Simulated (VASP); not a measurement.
**Bi: electric field gradients with PBE**

The system is Bi.

```
Bi
1.0
     4.62802    0.00000    0.00000
    -2.31401    4.00799    0.00000
     0.00000    0.00000   12.06100
Bi
2
Direct
  0.33333 0.66667 0.25000
  0.66667 0.33333 0.75000
```

This isn't the form of Bi at room conditions, which is rhombohedral.

```yaml
Program: VASP 6.6.1
Task: electric field gradients
Functional: PBE
Potentials_or_basis: VASP PAW PBE potentials, release 64 (Bi_d)
Cutoff: 520 eV
k_mesh: 9 × 9 × 3
Occupations: fermi-dirac, width 0.03 eV
Spin: no spin polarisation
Dipole_correction: no
Further_INCAR_settings: ALGO = Normal; EDIFF = 1e-08; NBANDS = 22
```

* Pressure: -3.0 GPa
* Band gap on the k mesh: zero (bands 15 and 16 overlap by 1.92 eV)
* Largest electric field gradient by atom: Bi -144.9 V/Å²

Stress tensor (GPa, compression positive):
```
-4.33  0.00  0.00
 0.00 -4.33  0.00
 0.00  0.00 -0.28
```

Levels at points of the mesh, in eV from the Fermi level:
| k point | band 13 | band 14 | band 15 | band 16 | band 17 | band 18 |
| --- | --- | --- | --- | --- | --- | --- |
| (0.00, 0.00, 0.00) | -0.75 | -0.31 | 1.29 | 1.29 | 1.30 | 1.30 |

Electric field gradients, principal values (V/Å²):
```tsv
atom	least	middle	greatest (by size)
1 Bi	72.457	72.459	-144.916
2 Bi	72.457	72.459	-144.916
```

It took 2.1 min on 1 thread of Intel(R) Xeon(R) Platinum 8259CL CPU @ 2.50GHz (Skylake/Cascade Lake), with other jobs on the host, peak memory 0.37 GiB.

Caveat: without QUAD_EFG the Cq values of the log hold for a quadrupole moment of 1 mb, not for the nuclei; spin-orbit coupling is left out, which moves the levels of the heavy elements.
